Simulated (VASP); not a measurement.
Set up this calculation in VASP 6.6.1, as the native input.

```
Task                   : relaxation of cell and atoms
Functional             : PBE
Potentials or basis    : VASP PAW PBE potentials, release 64 (Ga_d, P, As)
Cutoff                 : 600 eV
k mesh                 : 4 × 4 × 4
Occupations            : gaussian, width 0.1 eV
Spin                   : no spin polarisation
Dipole correction      : no
Further INCAR settings : ALGO = Normal; EDIFF = 1e-07; IBRION = 2; EDIFFG = -0.04; NSW = 90; ISIF = 3
```

The structure of Ga4AsP3 lies in POSCAR:

```
Ga4AsP3
1.0
    5.4080245900      0.0000000000      0.0000000000
    0.0000000000      5.4080245900      0.0000000000
    0.0000000000      0.0000000000      5.4080245900
Ga P As
4 3 1
Direct
    0.7500000000      0.7500000000      0.7500000000
    0.7500000000      0.2500000000      0.2500000000
    0.2500000000      0.7500000000      0.2500000000
    0.2500000000      0.2500000000      0.7500000000
    0.5000000000      0.5000000000      0.0000000000
    0.5000000000      0.0000000000      0.5000000000
    0.0000000000      0.5000000000      0.5000000000
    0.0000000000      0.0000000000      0.0000000000
```

These files were run (other wordings do the same):

INCAR

```
PREC = Accurate
ENCUT = 600
EDIFF = 1E-7
ISMEAR = 0
SIGMA = 0.1
LREAL = F
LASPH = T
NELM = 60
ALGO = Normal
ISIF = 3
LWAVE = F
LCHARG = F
GGA = PE
IBRION = 2
NSW = 90
EDIFFG = -0.04
```

KPOINTS

```
regular mesh
0
Gamma
  4 4 4
```

Potentials or basis: VASP PAW PBE potentials, release 64 (Ga_d, P, As).

The run is started by

```console
$ cat potpaw_PBE.64/Ga_d/POTCAR potpaw_PBE.64/P/POTCAR potpaw_PBE.64/As/POTCAR > POTCAR
$ mpirun -np 1 vasp_std > vasp.out
```

Results of the run:

The relaxed volume is 21.49 Å³/atom, the relaxed cell is a = 5.561 Å, b = 5.561 Å, c = 5.561 Å, α = 90.00°, β = 90.00°, γ = 90.00° and the space group after relaxing (to 0.1 Å) is P-43m (No. 215). The energy gained by relaxing is 47.3 meV/atom. The ionic steps are 6. The pressure after relaxing is 0.2 GPa and the band gap on the k mesh is 1.17 eV.

Run time: 14 min on 1 thread of Oxide Virtual Turin-like Processor, on a shared host, peak memory 0.34 GiB.
